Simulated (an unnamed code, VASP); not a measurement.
Ir in VASP and in the unnamed code

INCAR

```
SYSTEM = Ir
PREC     = Accurate       ! precision mode
ENCUT    = 600            ! plane-wave cutoff, eV
EDIFF    = 1E-6           ! SCF threshold, eV
ISMEAR   = -1             ! smearing method
SIGMA    = 0.08           ! smearing width, eV
LREAL    = .FALSE.        ! projectors in reciprocal space
LASPH    = .TRUE.         ! aspherical terms in the spheres
NELM     = 100            ! most SCF steps
ALGO     = Normal         ! electronic algorithm
ISIF     = 3              ! what is computed and relaxed
LWAVE    = .FALSE.        ! write WAVECAR
LCHARG   = .FALSE.        ! write CHGCAR
GGA      = PE             ! functional
IBRION   = 2              ! ionic algorithm
NSW      = 100            ! ionic steps
EDIFFG   = -0.005         ! ionic threshold
```

The input KPOINTS:

```
regular mesh
0
G
  19 19 19
  0 0 0
```

POSCAR

```
Ir
1.0
   -1.4732965170      1.4732965170      1.4732965170
    1.4732965170     -1.4732965170      1.4732965170
    1.4732965170      1.4732965170     -1.4732965170
Ir
1
Direct
    0.0000000000      0.0000000000      0.0000000000
```

Input for the unnamed code:

```yaml
crystal:
  lattice:
    - [-1.473296517, 1.473296517, 1.473296517]
    - [1.473296517, -1.473296517, 1.473296517]
    - [1.473296517, 1.473296517, -1.473296517]
  atoms:
    - { symbol: Ir, position: [0.0, 0.0, 0.0] }
kpoints:
  mp_grid: { grid: [19, 19, 19] }
scf:
  occupations: { method: fermi_dirac, width: 0.08 }
hamiltonian:
  xc: pbe
  pseudopotentials: { kind: paw }
output:
  forces: true
  stress: true
relax:
  f_tol: 0.005
  max_steps: 80
  cell: {}
```

Alike in both runs: task relaxation of cell and atoms; functional PBE; k mesh 19 × 19 × 19; occupations fermi-dirac, width 0.08 eV; no spin polarisation.

```csv
,VASP,unnamed code
version,VASP 6.6.1,unnamed code
potentials or method,"VASP PAW PBE potentials, release 64 (Ir)","PAW with the unnamed code's default frozen-core files, scalar-relativistic"
plane-wave cutoff (eV),600,420
valence electrons in the cell,9,17
```

VASP gave:

```
relaxed volume (Å³/atom)                                     : 15.08
relaxed cell length with the largest relative difference (Å) : 2.696
```

Question: Estimate the unnamed code's values.

Answer: Relaxed volume (Å³/atom): 15.06; relaxed cell length with the largest relative difference (Å): 2.694.

VASP's potentials hold 9 valence electrons a cell and the unnamed code's 17, so a difference there can come from the potentials and not from the codes.

Neither program's run includes spin-orbit coupling. Noted on VASP's run: the volume moved by over 15 %.
